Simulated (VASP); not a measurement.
**C2N: relaxation of cell and atoms with PBE**

C2N:

```
CELL_PARAMETERS angstrom
3.40824 0.00000 0.00000
0.00000 3.40824 0.00000
0.00000 0.00000 3.40824
ATOMIC_POSITIONS crystal
C 0.25000 0.25000 0.25000
C 0.75000 0.75000 0.25000
C 0.25000 0.75000 0.75000
C 0.75000 0.25000 0.75000
N 0.00000 0.00000 0.00000
N 0.50000 0.50000 0.50000
```

The cell was generated, and may not be a known phase.

```yaml
Program: VASP 6.6.1
Task: relaxation of cell and atoms
Functional: PBE
Potentials_or_basis: VASP PAW PBE potentials, release 64 (C, N)
Cutoff: 600 eV
k_mesh: 6 × 6 × 6
Occupations: gaussian, width 0.1 eV
Spin: no spin polarisation
Dipole_correction: no
Further_INCAR_settings: ALGO = Normal; EDIFF = 1e-07; IBRION = 2; EDIFFG = -0.04; NSW = 90; ISIF = 3
```

```
Relaxed volume                        : 6.66 Å³/atom
Relaxed cell                          : a = 3.418 Å, b = 3.418 Å, c = 3.418 Å, α = 90.00°, β = 90.00°, γ = 90.00°
Space group after relaxing (to 0.1 Å) : Pn-3m (No. 224)
Energy gained by relaxing             : 0.2 meV/atom
Ionic steps                           : 2
Pressure after relaxing               : -0.6 GPa
Band gap on the k mesh                : zero (bands 13 and 14 overlap by 2.63 eV)
```

The path:
```tsv
step	energy change (eV)	largest force (eV/Å)	pressure (GPa)	volume (Å³)
1	0.0000	0.0000	1.50	39.59
2	-0.0010	0.0000	-0.60	39.95
```

Final structure:
```xyz
6
Lattice="3.4184 0.0000 0.0000 0.0000 3.4184 0.0000 0.0000 0.0000 3.4184" Properties=species:S:1:pos:R:3 pbc="T T T"
C     0.8546    0.8546    0.8546
C     2.5638    2.5638    0.8546
C     0.8546    2.5638    2.5638
C     2.5638    0.8546    2.5638
N     0.0000    3.4184    0.0000
N     1.7092    1.7092    1.7092
```

Levels at points of the mesh, in eV from the Fermi level:
| k point | band 11 | band 12 | band 13 | band 14 | band 15 | band 16 |
| --- | --- | --- | --- | --- | --- | --- |
| (0.00, 0.00, 0.00) | -3.86 | 0.47 | 0.47 | 0.47 | 3.39 | 3.39 |
| (0.50, 0.00, 0.00) | -1.19 | -1.19 | -0.47 | -0.47 | 0.23 | 0.23 |
| (0.50, 0.50, 0.00) | -2.99 | -2.99 | 0.79 | 0.79 | 2.82 | 2.82 |
| (0.50, 0.50, 0.50) | -2.97 | 1.87 | 1.87 | 1.87 | 2.66 | 2.66 |

Wall time 25 s on 1 thread of Intel Xeon 8481C, with other jobs on the host, peak memory 0.15 GiB.
